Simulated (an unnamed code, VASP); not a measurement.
## One calculation of NaCl, two programs

```xyz
2
Lattice="3.4595 0.0000 0.0000 0.0000 3.4595 0.0000 0.0000 0.0000 3.3426" Properties=species:S:1:pos:R:3 pbc="T T T"
Na    0.0000    0.0000    0.0000
Cl    1.7298    1.7298    1.6713
```

Change from the starting cell: uniaxial_z strain -3.4%.

Alike in both runs: task single point; functional r2SCAN; k mesh 8 × 8 × 8; no spin polarisation.

|  | VASP | unnamed code |
| --- | --- | --- |
| version | VASP 6.6.1 | unnamed code |
| potentials or method | VASP PAW PBE potentials, release 64 (Na_pv, Cl) | plane waves, PAW |
| plane-wave cutoff (eV) | 520 | 500 |
| occupations | gaussian, width 0.01 eV | fixed |
| valence electrons in the cell | 14 | 16 |

The unnamed code gave:

| Item | Value |
| --- | --- |
| gap on the k mesh at the Fermi level (eV) | 4.87 |
| pressure (GPa) | 1.2 |
| traceless stress, the component that is largest in VASP (GPa) | 2.16 |

Q: Which values does VASP return?

A: gap on the k mesh at the Fermi level (eV): 4.90; pressure (GPa): 0.9; traceless stress, the component that is largest in VASP (GPa): 2.21.

VASP's potentials were made for PBE, not for r2SCAN. VASP's potentials hold 14 valence electrons a cell and the unnamed code's 16, so a difference there can come from the potentials and not from the codes.

Run times:

|  | VASP | unnamed code |
| --- | --- | --- |
| wall time | not given | 5.6 s |
| run on | 1 core | 4 threads |
| processor | Intel Xeon Platinum 8259CL (Skylake/Cascade Lake) | not recorded |
| launch command | `mpirun -np 1 vasp_std > vasp.out` | `dft run input.yaml --threads 4 --pin off --max-ram 3686MiB --backend cpu --events-out ev --progress --plain --runs-dir out` |

Each run was timed once on a host shared with other jobs, which can slow it. A time includes anything else that the run computed. The unnamed code was a development build. These times show the scale of the cost.
